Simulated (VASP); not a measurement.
Input of a VASP 6.6.1 run:

INCAR

```
PREC = Accurate
ENCUT = 520
EDIFF = 1E-6
ISMEAR = 0
SIGMA = 0.1
LREAL = Auto
LASPH = True
NELM = 80
ALGO = Fast
ISIF = 2
LWAVE = False
LCHARG = False
GGA = PE
NBANDS = 246
LUSENCCL = False
```

Contents of KPOINTS:

```
Automatic mesh
0
Gamma
  4 4 4
  0.5 0.5 0.5
```

The input POSCAR:

```
Ru
1.0
   -5.4399934777     -4.7111725480     -4.2967707678
    5.4399934777      4.7111725480     -4.2967707678
    5.4399934776     -4.7111725482      4.2967707678
Ru
32
Direct
    0.4583333333      0.0000000000      0.7083333333
    0.2083333333      0.8750000000      0.3333333333
    0.4583333333      0.2500000000      0.9583333333
    0.2083333333      0.1250000000      0.5833333333
    0.4583333333      0.5000000000      0.2083333333
    0.9583333333      0.0000000000      0.2083333333
    0.2083333333      0.3750000000      0.8333333333
    0.7083333333      0.8750000000      0.8333333333
    0.4583333333      0.7500000000      0.4583333333
    0.9583333333      0.2500000000      0.4583333333
    0.2083333333      0.6250000000      0.0833333333
    0.7083333333      0.1250000000      0.0833333333
    0.9583333333      0.5000000000      0.7083333333
    0.7083333333      0.3750000000      0.3333333333
    0.9583333333      0.7500000000      0.9583333333
    0.7083333333      0.6250000000      0.5833333333
    0.2916666667      0.8750000000      0.9166666667
    0.0416666667      0.7500000000      0.5416666667
    0.2916666667      0.1250000000      0.1666666667
    0.0416666667      0.0000000000      0.7916666667
    0.2916666667      0.3750000000      0.4166666667
    0.7916666667      0.8750000000      0.4166666667
    0.0416666667      0.2500000000      0.0416666667
    0.5416666667      0.7500000000      0.0416666667
    0.2916666667      0.6250000000      0.6666666667
    0.7916666667      0.1250000000      0.6666666667
    0.0416666667      0.5000000000      0.2916666667
    0.5416666667      0.0000000000      0.2916666667
    0.7916666667      0.3750000000      0.9166666667
    0.5416666667      0.2500000000      0.5416666667
    0.7916666667      0.6250000000      0.1666666667
    0.5416666667      0.5000000000      0.7916666667
```

Potentials or basis: VASP PAW PBE potentials, release 64 (Ru_pv).

Command:

```bash
$ cat potpaw_PBE.64/Ru_pv/POTCAR > POTCAR
$ mpirun -np 1 vasp_std > vasp.out
```

(1) Predict the pressure.

(2) Predict the largest force.

(3) Predict the band gap on the k mesh.

Results:

(1) -0.2 GPa.

(2) 0.023 eV/Å.

(3) zero (bands 224 and 225 overlap by 0.68 eV).

The PBE single point behind this (32 atoms in its input) took 22 min of wall time on one NVIDIA H100 GPU, with one MPI rank of Intel Xeon Platinum 8481C (Sapphire Rapids). The host and GPU were shared with other jobs.
